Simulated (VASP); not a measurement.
C19O2, 21 atoms in the cell. The cell holds a slab with vacuum, 21 atoms: a = 7.398 Å, b = 7.398 Å, c = 13.000 Å, α = 90.00°, β = 90.00°, γ = 120.00°. 

| Property | Result |
| --- | --- |
| Program | VASP 6.6.1 |
| Task | single point |
| Functional | PBEsol |
| Potentials or basis | VASP PAW PBE potentials, release 64 (C, O) |
| Cutoff | 520 eV |
| k mesh | 2 × 2 × 1 |
| Occupations | gaussian, width 0.02 eV |
| Spin | no spin polarisation |
| Dipole correction | no |
| Further INCAR settings | LREAL = Auto; ALGO = Normal; EDIFF = 1e-07; NBANDS = 60 |

Potentials or basis: VASP PAW PBE potentials, release 64 (C, O).

The run is started by

```console
$ cat potpaw_PBE.64/C/POTCAR potpaw_PBE.64/O/POTCAR > POTCAR
$ mpirun -np 1 vasp_std > vasp.out
```

Hardware: 1 thread of Intel(R) Xeon(R) Platinum 8488C (Sapphire Rapids), on a shared host.

Task: How long does it take, and how much memory?

Result: Run time: 4.4 min on 1 thread of Intel(R) Xeon(R) Platinum 8488C (Sapphire Rapids) (shared host), peak memory 0.61 GiB. Counts: scf iterations 26, k points 4.
